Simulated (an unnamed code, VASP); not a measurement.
## One calculation of ZnCu, two programs

File INCAR:

```
SYSTEM = ZnCu
PREC = Accurate ; ENCUT = 520
EDIFF = 1E-7 ; ISMEAR = 0
SIGMA = 0.15 ; LREAL = .False.
LASPH = .True. ; NELM = 60
ALGO = Fast ; ISIF = 2
LWAVE = .False. ; LCHARG = .True.
GGA = PS ; LELF = .True.
LVHAR = .True. ; NBANDS = 18
```

The input KPOINTS:

```
regular mesh
0
Gamma
  16 16 16
  0 0 0
```

The input POSCAR:

```
ZnCu
1.0
    2.4715719748      0.0000000000      0.0000000000
    0.0000000000      3.1258116152      0.0000000000
    0.0000000000      0.0000000000      2.9077317351
Zn Cu
1 1
Direct
    0.5000000000      0.5000000000      0.5000000000
    0.0000000000      0.0000000000      0.0000000000
```

Input for the unnamed code:

```yaml
crystal:
  lattice:
    - [2.4715719748, 0.0, 0.0]
    - [0.0, 3.1258116152, 0.0]
    - [0.0, 0.0, 2.9077317351]
  atoms:
    - { symbol: Zn, position: [0.5, 0.5, 0.5] }
    - { symbol: Cu, position: [0.0, 0.0, 0.0] }
basis:
  ecutwfc: 520.0
kpoints:
  mp_grid: { grid: [16, 16, 16] }
hamiltonian:
  xc: pbesol
  pseudopotentials: { kind: paw }
scf:
  occupations: { method: gaussian, width: 0.15 }
output:
  forces: true
  stress: true
  eigenvalues: true
```

Change from the starting cell: normal strain along x -0.1500, normal strain along y +0.0750.

Alike in both runs: task single point; functional PBEsol; k mesh 16 × 16 × 16; occupations gaussian, width 0.15 eV; no spin polarisation.

```csv
,VASP,unnamed code
version,VASP 6.6.1,unnamed code
potentials or method,"VASP PAW PBE potentials, release 64 (Zn, Cu)","scalar-relativistic, plane waves, PAW"
plane-wave cutoff (eV),520,520
valence electrons in the cell,23,31
```

```tsv
	VASP	unnamed code	unnamed code less VASP
gap on the k mesh at the Fermi level (eV)	none	none	-
pressure (GPa)	18.5	17.4	-1.08
traceless stress, the component that is largest in VASP (GPa)	11.45	11.37	-0.081
```

VASP's potentials were made for PBE, not for PBEsol. A gap of «none» marks a metal or a gap that the smearing closes. The functional is the same, so the differences come from potentials, cutoffs and numerics. VASP's potentials hold 23 valence electrons a cell and the unnamed code's 31, so a difference there can come from the potentials and not from the codes.

How long it took:

|  | unnamed code | VASP |
| --- | --- | --- |
| wall time | 42 s | not given |
| run on | 1 thread | 1 core |
| processor | Arm Neoverse N1 | AMD EPYC 9R45 (Zen 5) |
| launch command | `dft run input.yaml --threads 1 --pin off --max-ram 2048MiB --backend cpu --events-out ev --progress --plain --runs-dir out` | `mpirun -np 1 vasp_std > vasp.out` |

Each run was timed once on a host shared with other jobs, which can slow it. A time includes anything else that the run computed. The unnamed code was a development build.
